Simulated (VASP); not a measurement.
# SmZn3I2 (Pmm2) in VASP: notebook

The runs below take SmZn3I2 through single point, with PBE.

Program: VASP 6.6.1. These are calculated values, not measurements. Logs are shortened: lines on timing, memory, paths and dates and some standing lists are left out, and cuts for length are marked.

## Step 1: The cell of the first run

Symmetry: Pmm2, No. 25, orthorhombic system. The conventional cell has a = 4.410 Å, b = 4.538 Å, c = 9.068 Å, α = 90.00°, β = 90.00°, γ = 90.00°. Within 4.0 Å of Sm (site symmetry mm2) lie 3 Zn at 3.04 to 3.15 Å and 6 I at 3.21 to 3.39 Å. Zn (site symmetry mm2) has 3 Zn at 2.55 Å within 3.4 Å. Zn (site symmetry mm2) has 1 Zn at 2.55 Å and 2 Sm at 3.04 Å and 4 I at 3.17 Å within 3.4 Å. Within 3.4 Å of Zn (site symmetry mm2) lie 2 Zn at 2.55 Å and 1 Sm at 3.15 Å. Within 4.6 Å of I (site symmetry mm2) lie 10 Zn at 3.17 to 4.29 Å and 2 Sm at 3.21 Å and 6 I at 4.12 to 4.54 Å. I (site symmetry mm2) has 4 Sm at 3.39 Å and 8 Zn at 3.71 to 4.00 Å and 6 I at 4.12 to 4.54 Å within 4.6 Å.

The cell was built from a structure type or drawn by symmetry, and may not be a known phase.

## Step 2: Single point, PBE

The input, INCAR:

```
PREC = Accurate
ENCUT = 500
EDIFF = 1E-6
ISMEAR = 0
SIGMA = 0.2
LREAL = False
LASPH = True
NELM = 200
ALGO = Normal
ISIF = 2
LWAVE = False
LCHARG = False
GGA = PE
NBANDS = 40
GGA_COMPAT = False
LMAXMIX = 6
```

The input, KPOINTS:

```
Automatic mesh
0
Gamma
  4 4 2
```

The input, POSCAR:

```
SmZn3I2
1.0
    4.5380754138      0.0000000000      0.0000000000
    0.0000000000      4.4102806408      0.0000000000
    0.0000000000      0.0000000000      9.0680717167
Sm Zn I
1 3 2
Direct
    0.5000000000      0.0000000000      0.3353471184
    0.5000000000      0.5000000000      0.8239190394
    0.5000000000      0.5000000000      0.1051316641
    0.5000000000      0.0000000000      0.6828160333
    0.0000000000      0.0000000000      1.0842866527
    0.0000000000      0.5000000000      0.4684995021
```

Potentials or basis: VASP PAW PBE potentials, release 64 (Sm_3, Zn, I), 4f in core.

Started as:

```bash
$ cat potpaw_PBE.64/Sm_3/POTCAR potpaw_PBE.64/Zn/POTCAR potpaw_PBE.64/I/POTCAR > POTCAR
$ mpirun -np 1 vasp_std > vasp.out
```

OUTCAR:

```text
PREC = Accurate
   ENCUT = 500
   EDIFF = 1E-6
   ISMEAR = 0
   LREAL = False
   LASPH = True
   NELM = 200
   ISIF = 2
   GGA = PE

 ion  position               nearest neighbor table
   1  0.500  0.000  0.335-   3 3.04   3 3.04   4 3.15   5 3.21   5 3.21   6 3.39   6 3.39   6 3.39
                             6 3.39
   2  0.500  0.500  0.824-   4 2.55   4 2.55   3 2.55
   3  0.500  0.500  0.105-   2 2.55   1 3.04   1 3.04   5 3.17   5 3.17   5 3.17   5 3.17
   4  0.500  0.000  0.683-   2 2.55   2 2.55   1 3.15
   5  0.000  0.000  0.084-   3 3.17   3 3.17   3 3.17   3 3.17   1 3.21   1 3.21
   6  0.000  0.500  0.468-   1 3.39   1 3.39   1 3.39   1 3.39

  LATTYP: Found a simple orthorhombic cell.
 ALAT       =     4.4102806408
 B/A-ratio  =     1.0289765626
 C/A-ratio  =     2.0561212438

  Lattice vectors:

 A1 = (   0.0000000000,  -4.4102806408,   0.0000000000)
 A2 = (   4.5380754138,   0.0000000000,   0.0000000000)
 A3 = (   0.0000000000,   0.0000000000,   9.0680717167)

Analysis of symmetry for initial positions (statically):
=====================================================================
 Subroutine PRICEL returns:
 Original cell was already a primitive cell.

 Routine SETGRP: Setting up the symmetry group for a
 simple orthorhombic supercell.

 Subroutine GETGRP returns: Found  4 space group operations
 (whereof  4 operations were pure point group operations)
 out of a pool of  8 trial point group operations.

The static configuration has the point symmetry C_2v.

Analysis of symmetry for dynamics (positions and initial velocities):
=====================================================================
 Subroutine PRICEL returns:
 Original cell was already a primitive cell.

 Routine SETGRP: Setting up the symmetry group for a
 simple orthorhombic supercell.

 Subroutine GETGRP returns: Found  4 space group operations
 (whereof  4 operations were pure point group operations)
 out of a pool of  8 trial point group operations.

The dynamic configuration has the point symmetry C_2v.

 Subroutine INISYM returns: Found  4 space group operations
 (whereof  4 operations are pure point group operations),
 and found     1 'primitive' translations

----------------------------------------------------------------------------------------

                                     Primitive cell

  volume of cell :     181.4901

  direct lattice vectors                    reciprocal lattice vectors
     4.538075414  0.000000000  0.000000000     0.220357731  0.000000000  0.000000000
     0.000000000  4.410280641  0.000000000     0.000000000  0.226742940  0.000000000
     0.000000000  0.000000000  9.068071717     0.000000000  0.000000000  0.110277028

  length of vectors
     4.538075414  4.410280641  9.068071717     0.220357731  0.226742940  0.110277028

  position of ions in fractional coordinates (direct lattice)
     0.500000000  0.000000000  0.335347118
     0.500000000  0.500000000  0.823919039
     0.500000000  0.500000000  0.105131664
     0.500000000  0.000000000  0.682816033
     0.000000000  0.000000000  0.084286653
     0.000000000  0.500000000  0.468499502

  ion indices of the primitive-cell ions
   primitive index   ion index
                 1           1
                 2           2
                 3           3
                 4           4
                 5           5
                 6           6

----------------------------------------------------------------------------------------

 KPOINTS: Automatic mesh

Automatic generation of k-mesh.
 Grid dimensions read from file:
 generate k-points for:    4    4    2

 Generating k-lattice:

  Cartesian coordinates                     Fractional coordinates (reciprocal lattice)
     0.055089433  0.000000000  0.000000000     0.250000000  0.000000000  0.000000000
     0.000000000  0.056685735  0.000000000     0.000000000  0.250000000  0.000000000
     0.000000000  0.000000000  0.055138514     0.000000000  0.000000000  0.500000000

  Length of vectors
     0.055089433  0.056685735  0.055138514

  Shift w.r.t. Gamma in fractional coordinates (k-lattice)
     0.000000000  0.000000000  0.000000000

 Subroutine IBZKPT returns following result:
 ===========================================

 Found     18 irreducible k-points:

 Following reciprocal coordinates:
            Coordinates               Weight
  0.000000  0.000000  0.000000      1.000000
  0.250000  0.000000  0.000000      2.000000
  0.500000  0.000000  0.000000      1.000000
  0.000000  0.250000  0.000000      2.000000
  0.250000  0.250000  0.000000      4.000000
  0.500000  0.250000  0.000000      2.000000
[... 10 lines left out ...]
  0.250000  0.500000  0.500000      2.000000
  0.500000  0.500000  0.500000      1.000000
   k-points           NKPTS =     18   k-points in BZ     NKDIM =     18   number of bands    NBANDS=     40
   number of dos      NEDOS =    301   number of ions     NIONS =      6
   total plane-waves  NPLWV =  80640
   dimension x,y,z NGX =    36 NGY =   32 NGZ =   70
   dimension x,y,z NGXF=    72 NGYF=   64 NGZF=  140
   ions per type =               1   3   2
   NGX,Y,Z   is equivalent  to a cutoff of  13.19, 12.06, 12.83 a.u.
   NGXF,Y,Z  is equivalent  to a cutoff of  26.38, 24.12, 25.67 a.u.
 SYSTEM =  unknown system
   PREC   = accura    normal or accurate (medium, high low for compatibility)
   ISTART =      0    job   : 0-new  1-cont  2-samecut
   ICHARG =      2    charge: 1-file 2-atom 10-const
   ISPIN  =      1    spin polarized calculation?
   LNONCOLLINEAR =      F non collinear calculations
   LSORBIT =      F    spin-orbit coupling
   LASPH  =      T    aspherical Exc in radial PAW
   ENCUT  =  500.0 eV  36.75 Ry    6.06 a.u.   8.27  8.04 16.53*2*pi/ulx,y,z
   NELM   =    200;   NELMIN=  2; NELMDL= -5     # of ELM steps
   EDIFF  = 0.1E-05   stopping-criterion for ELM
   LREAL  =      F    real-space projection
   EDIFFG = 0.1E-04   stopping-criterion for IOM
   NSW    =      0    number of steps for IOM
   IBRION =     -1    ionic relax: 0-MD 1-quasi-New 2-CG
   NFREE  =      0    steps in history (QN), initial steepest desc. (CG)
   ISIF   =      2    stress and relaxation
   ISYM   =      2    0-nonsym 1-usesym 2-fastsym
   POTIM  = 0.5000    time-step for ionic-motion
   TEBEG  =    0.0;   TEEND  =   0.0 temperature during run
   PSTRESS=    0.0 pullay stress
   NELECT =      61.0000    total number of electrons
   NUPDOWN=      -1.0000    fix difference up-down
   EMIN   =  10.00;   EMAX   =-10.00  energy-range for DOS
   EFERMI =   0.00;   METHOD = LEGACY
   ISMEAR =     0;   SIGMA  =   0.20  broadening in eV -4-tet -1-fermi 0-gaus
   EFERMI_NEDOS =   21; number of points for ismear=-14 and -15
   IALGO  =     38    algorithm
   IMIX   =      4    mixing-type and parameters
     AMIX     =   0.40;   BMIX     =  1.00
     AMIX_MAG =   1.60;   BMIX_MAG =  1.00
  volume/ion in A,a.u.               =      30.25       204.13
  Fermi-wavevector in a.u.,A,eV,Ry     =   1.138240  2.150962 17.627574  1.295590
  Thomas-Fermi vector in A             =   2.274944
   LORBIT       =      0    0 simple, 1 ext, 2 COOP (PROOUT), +10 PAW based schemes
   GGA     = PE    functional components
   LHFCALC =     F    Hartree Fock is set to
   AEXX    =    0.0000 exact exchange contribution
   IVDW    =     0    specifies the selected vdW correction
   LEPSILON=     F    determine dielectric tensor
   LRPA    =     F    only Hartree local field effects (RPA)
 non-spin polarized calculation
 Gauss-broadening in eV      SIGMA  =   0.20
  energy-cutoff  :      500.00
  volume of cell :      181.49
 maximum number of plane-waves:      4624
 NGX is ok and might be reduce to    36
   NGX = 17   NGY = 17   NGZ = 33

 number of electron      60.9999987 magnetization

 Free energy of the ion-electron system (eV)
  ---------------------------------------------------
  ext. energy  EPLUGINS =         0.00000000
  ---------------------------------------------------
  free energy    TOTEN  =       -12.58248262 eV

  energy without entropy =      -12.49222535  energy(sigma->0) =      -12.53735399

 E-fermi :   3.6090     XC(G=0):  -8.9595

 val. band max:        3.5810099568   @ k =   0.0000   0.2500   0.5000
 cond. band min:       3.6554675592   @ k =   0.2500   0.2500   0.5000
 fundamental gap:      0.0744576024
 Fermi energy:         3.6090387129

 k-point     1 :       0.0000    0.0000    0.0000
  band No.  band energies     occupation
      1     -38.8637      2.00000
      2     -18.3113      2.00000
      3     -18.2334      2.00000
      4     -18.1927      2.00000
      5     -10.8496      2.00000
      6     -10.4523      2.00000
[... 32 lines left out ...]
     39       6.8715      0.00000
     40       7.8715      0.00000

 k-point     2 :       0.2500    0.0000    0.0000
  band No.  band energies     occupation
      1     -38.8629      2.00000
      2     -18.3528      2.00000
      3     -18.2238      2.00000
      4     -18.1891      2.00000
      5     -10.7070      2.00000
      6     -10.4271      2.00000
[... 32 lines left out ...]
     39       7.0868      0.00000
     40       7.7392      0.00000

 k-point     3 :       0.5000    0.0000    0.0000
  band No.  band energies     occupation
      1     -38.8621      2.00000
      2     -18.3934      2.00000
      3     -18.2143      2.00000
      4     -18.1854      2.00000
      5     -10.5622      2.00000
      6     -10.3950      2.00000
[... 32 lines left out ...]
     39       7.5393      0.00000
     40       7.9766      0.00000

 k-point     4 :       0.0000    0.2500    0.0000
  band No.  band energies     occupation
      1     -38.8626      2.00000
      2     -18.3067      2.00000
      3     -18.2376      2.00000
      4     -18.2268      2.00000
      5     -10.7024      2.00000
      6     -10.4049      2.00000
[... 32 lines left out ...]
     39       7.6614      0.00000
     40       7.8322      0.00000
[... 514 lines left out ...]
     39       6.8923      0.00000
     40       7.3588      0.00000

 k-point    17 :       0.2500    0.5000    0.5000
  band No.  band energies     occupation
      1     -38.8607      2.00000
      2     -18.3373      2.00000
      3     -18.2710      2.00000
      4     -18.2129      2.00000
      5     -10.5103      2.00000
      6     -10.3400      2.00000
[... 32 lines left out ...]
     39       6.8383      0.00000
     40       7.3304      0.00000

 k-point    18 :       0.5000    0.5000    0.5000
  band No.  band energies     occupation
      1     -38.8599      2.00000
      2     -18.3718      2.00000
      3     -18.2615      2.00000
      4     -18.2048      2.00000
      5     -10.5068      2.00000
      6     -10.2918      2.00000
[... 32 lines left out ...]
     39       6.9715      0.00000
     40       7.5349      0.00000

------------------------ aborting loop because EDIFF is reached ----------------------------------------

  FORCE on cell =-STRESS in cart. coord.  units (eV):
  Direction    XX          YY          ZZ          XY          YZ          ZX
  --------------------------------------------------------------------------------------
  -------------------------------------------------------------------------------------
  Total        0.2662395      0.1606099      0.1651722      0.0000000      0.0000000      0.0000000
  in kB        2.3503372      1.4178494      1.4581246      0.0000000      0.0000000      0.0000000
  external PRESSURE =       1.7421037 kB  Pullay stress =       0.0000000 kB

 VOLUME and BASIS-vectors are now :
 -----------------------------------------------------------------------------
  energy-cutoff  :      500.00
  volume of cell :      181.49
      direct lattice vectors                 reciprocal lattice vectors
     4.538075414  0.000000000  0.000000000     0.220357731  0.000000000  0.000000000
     0.000000000  4.410280641  0.000000000     0.000000000  0.226742940  0.000000000
     0.000000000  0.000000000  9.068071717     0.000000000  0.000000000  0.110277028

 POSITION                                       TOTAL-FORCE (eV/Angst)
 -----------------------------------------------------------------------------------
      2.26904      0.00000      3.04095         0.000000      0.000000      0.049459
      2.26904      2.20514      7.47136         0.000000      0.000000      0.011662
      2.26904      2.20514      0.95334         0.000000      0.000000     -0.049789
      2.26904      0.00000      6.19182         0.000000      0.000000     -0.042509
      0.00000      0.00000      0.76432         0.000000      0.000000      0.020122
      0.00000      2.20514      4.24839         0.000000      0.000000      0.011055
 -----------------------------------------------------------------------------------
    total drift:                                0.000000      0.000000     -0.000526

  FREE ENERGIE OF THE ION-ELECTRON SYSTEM (eV)
  ---------------------------------------------------
  free  energy   TOTEN  =       -12.5824826229 eV

  energy  without entropy=      -12.4922253547  energy(sigma->0) =      -12.53735399
```

Run time: 77 s. Hardware: 1 thread of AMD EPYC 9R45 (Zen 5), shared host; peak memory 0.31 GiB.

Results:

- Free energy: -12.5825 eV
- Pressure: 0.2 GPa
- Largest force: 0.050 eV/Å
- Band gap on the k mesh: zero (an odd number of electrons rules out a gap without spin polarisation)

Forces in eV/Å, atoms in the order of the input:
```
Sm   0.000  0.000  0.049
Zn   0.000  0.000  0.012
Zn   0.000  0.000 -0.050
Zn   0.000  0.000 -0.043
I    0.000  0.000  0.020
I    0.000  0.000  0.011
```

Stress tensor (GPa, compression positive):
```
0.24 0.00 0.00
0.00 0.14 0.00
0.00 0.00 0.15
```

Caveat: spin-orbit coupling is left out, which moves the levels of the heavy elements; the 4f electrons are frozen in the core, so they carry no moment and show no levels; an odd number of electrons without spin polarisation forces a metal; a magnetic or distorted state may lie lower; the run has no spin polarisation. Spin polarisation is off, so any magnetic state and its effect on volume and gap are missing.

(Part 1 of 2 ends here.)
